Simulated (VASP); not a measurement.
Write the native input for VASP 6.6.1 that does the following.

```
Task                   : single point
Functional             : LDA
Potentials or basis    : VASP PAW LDA potentials, release 64 (Hf_pv)
Cutoff                 : 500 eV
k mesh                 : 12 × 12 × 7
Occupations            : gaussian, width 0.1 eV
Spin                   : no spin polarisation
Dipole correction      : no
Further INCAR settings : ALGO = Normal; EDIFF = 1e-06; NBANDS = 17
```

The structure of Hf lies in POSCAR:

```
Hf
1.0
    3.0592956230      0.0000000000      0.0000000000
   -1.5296478115      2.6494277272      0.0000000000
    0.0000000000      0.0000000000      5.0239962095
Hf
2
Direct
    0.6666666667      0.3333333333      0.2500000000
    0.3333333333      0.6666666667      0.7500000000
```

The input as run:

INCAR

```
SYSTEM = Hf
PREC = Accurate ; ENCUT = 500
EDIFF = 1E-6 ; ISMEAR = 0
SIGMA = 0.1 ; LREAL = .FALSE.
LASPH = .TRUE. ; NELM = 120
ALGO = Normal ; ISIF = 2
LWAVE = .FALSE. ; LCHARG = .TRUE.
GGA = CA ; LELF = .TRUE.
LVHAR = .TRUE. ; NBANDS = 17
GGA_COMPAT = .FALSE.
```

KPOINTS

```
Automatic mesh
0
G
  12 12 7
  0 0 0
```

Potentials or basis: VASP PAW LDA potentials, release 64 (Hf_pv).

Command:

```bash
$ cat potpaw_LDA.64/Hf_pv/POTCAR > POTCAR
$ mpirun -np 1 vasp_std > vasp.out
```

Results of the run:

```json
{"Pressure": "2.8 GPa", "Band gap on the k mesh": "zero (bands 10 and 11 overlap by 1.28 eV)"}
```

Caveat: spin-orbit coupling is left out, which moves the levels of the heavy elements.

Run time: 32 s on 1 thread of Intel Xeon 8481C (shared host), peak memory 0.17 GiB.
